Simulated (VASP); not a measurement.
A run of VASP 6.6.1 is set up as follows.

INCAR

```
ALGO = Normal ; DIPOL = 0.5 0.5 0.242
EDIFF = 1E-6 ; ENCUT = 520
GGA = PE ; GGA_COMPAT = F
IDIPOL = 3 ; ISIF = 2
ISMEAR = 0 ; IVDW = 12
LASPH = T ; LCHARG = F
LDIPOL = T ; LREAL = F
LWAVE = F ; NBANDS = 31
NELM = 120 ; NELMDL = -8
PREC = Accurate ; SIGMA = 0.1
```

The input KPOINTS:

```
k-points
0
Gamma
  6 6 1
```

File POSCAR:

```
HC8Cl
1.0
    4.9314011751      0.0000000000      0.0000000000
   -2.4657005876      4.2707186939      0.0000000000
    0.0000000000      0.0000000000     18.0000000000
C Cl H
8 1 1
Direct
    0.1666666667      0.3333333333      0.2222222222
    0.1666666667      0.8333333333      0.2222222222
    0.6666666667      0.3333333333      0.2222222222
    0.6666666667      0.8333333333      0.2222222222
    0.3333333333      0.1666666667      0.2222222222
    0.3333333333      0.6666666667      0.2222222222
    0.8333333333      0.1666666667      0.2222222222
    0.8333333333      0.6666666667      0.2222222222
   -0.0973556576      0.3333333333      0.3200000000
    0.4306889909      0.3333333333      0.3200000000
```

Potentials or basis: VASP PAW PBE potentials, release 64 (C, Cl, H).

Command:

```console
$ cat potpaw_PBE.64/C/POTCAR potpaw_PBE.64/Cl/POTCAR potpaw_PBE.64/H/POTCAR > POTCAR
$ mpirun -np 1 vasp_std > vasp.out
```

(1) Estimate the dispersion energy per atom.

(2) Estimate the largest force.

(3) What does it give for the band gap on the k mesh?

## Answers

(1) -0.100 eV.

(2) 7.457 eV/Å.

(3) 0.10 eV (least direct gap 0.19 eV).

The PBE+D3(BJ) single point behind this (10 atoms in its input) took 17 min on one MPI rank of Intel Xeon 8259CL. The host was shared, so the time is rough.
